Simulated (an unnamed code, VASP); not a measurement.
**MgIr4C3 in VASP and in the unnamed code**

```
CELL_PARAMETERS angstrom
5.51390 0.00000 0.00000
0.00000 5.51390 0.00000
0.00000 0.00000 4.22204
ATOMIC_POSITIONS crystal
Mg 0.50000 0.50000 0.75831
Ir 0.24428 0.24428 0.28639
Ir 0.75572 0.75572 0.28639
Ir 0.75572 0.24428 0.28639
Ir 0.24428 0.75572 0.28639
C 0.00000 0.00000 0.44133
C 0.50000 0.00000 0.17684
C 0.00000 0.50000 0.17684
```

Alike in both runs: task relaxation of cell and atoms; functional PBE; k mesh 6 × 6 × 8; occupations gaussian, width 0.1 eV; no spin polarisation.

|  | VASP | unnamed code |
| --- | --- | --- |
| version | VASP 6.6.1 | unnamed code |
| potentials or method | VASP PAW PBE potentials, release 64 (Mg, Ir, C) | scalar-relativistic, plane waves, PAW |
| plane-wave cutoff (eV) | 600 | 420 |
| valence electrons in the cell | 50 | 90 |

VASP gave:

- gap on the k mesh at the Fermi level, each at its own relaxed structure (eV): none
- relaxed volume (Å³/atom): 16.02
- relaxed length of the cell vector where the two differ most in proportion (Å): 4.206

Task: Which values does the unnamed code return?

Result: gap on the k mesh at the Fermi level, each at its own relaxed structure (eV): none; relaxed volume (Å³/atom): 16.04; relaxed length of the cell vector where the two differ most in proportion (Å): 4.220.

A gap of «none» marks a metal or a gap that the smearing closes. VASP's potentials hold 50 valence electrons a cell and the unnamed code's 90, so a difference there can come from the potentials and not from the codes.

Neither program's run includes spin-orbit coupling.

Cost of the runs:

|  | VASP | unnamed code |
| --- | --- | --- |
| wall time | not given | 23 s |
| run on | 1 core | 3 threads |
| processor | Intel Xeon 6975P-C (Granite Rapids) | Intel Xeon Platinum 8488C (Sapphire Rapids) |
| launch command | `mpirun -np 1 vasp_std > vasp.out` | `dft run input.yaml --threads 3 --pin off --max-ram 7680MiB --backend cpu --events-out ev --progress --plain --runs-dir out` |

Each run was timed once on a host shared with other jobs, which can slow it. The unnamed code's time covers its whole relaxation, of 3 steps. The unnamed code was a development build. These times show the scale of the cost.
